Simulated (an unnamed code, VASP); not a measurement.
**SiC: VASP beside the unnamed code**

```
Si C
1.0
     0.00000    2.13893    2.24588
     2.13893    0.00000    2.24588
     2.13893    2.13893    0.00000
Si C
1 1
Direct
  0.00000 0.00000 0.00000
  0.75000 0.75000 0.75000
```

Alike in both runs: task single point; functional r2SCAN; k mesh 12 × 12 × 12; occupations gaussian, width 0.05 eV; no spin polarisation.

|  | VASP | unnamed code |
| --- | --- | --- |
| version | VASP 6.6.1 | unnamed code |
| potentials or method | VASP PAW PBE potentials, release 64 (Si, C) | scalar-relativistic, plane waves, PAW |
| plane-wave cutoff (eV) | 520 | 500 |
| valence electrons in the cell | 8 | 8 |

|  | VASP | unnamed code | unnamed code less VASP |
| --- | --- | --- | --- |
| gap on the k mesh at the Fermi level (eV) | 1.45 | 1.44 | -0.011 |
| least direct gap on the mesh (eV) | 5.02 | 5.00 | -0.014 |
| pressure (GPa) | 1.0 | 1.2 | +0.19 |
| traceless stress, the component that is largest in VASP (GPa) | -10.09 | -10.05 | +0.041 |

VASP's potentials were made for PBE, not for r2SCAN.

How long it took:

- unnamed code: 4.8 s of wall time on 1 thread of an Intel Xeon at 2.7 GHz, started by `dft run input.yaml --threads 1 --pin off --max-ram 2560MiB --backend cpu --events-out ev --progress --plain --runs-dir out`.

Each run was timed once on a shared host, so it is rough. A run may also have computed things that aren't shown. The unnamed code was a development build. These times show the scale of the cost.
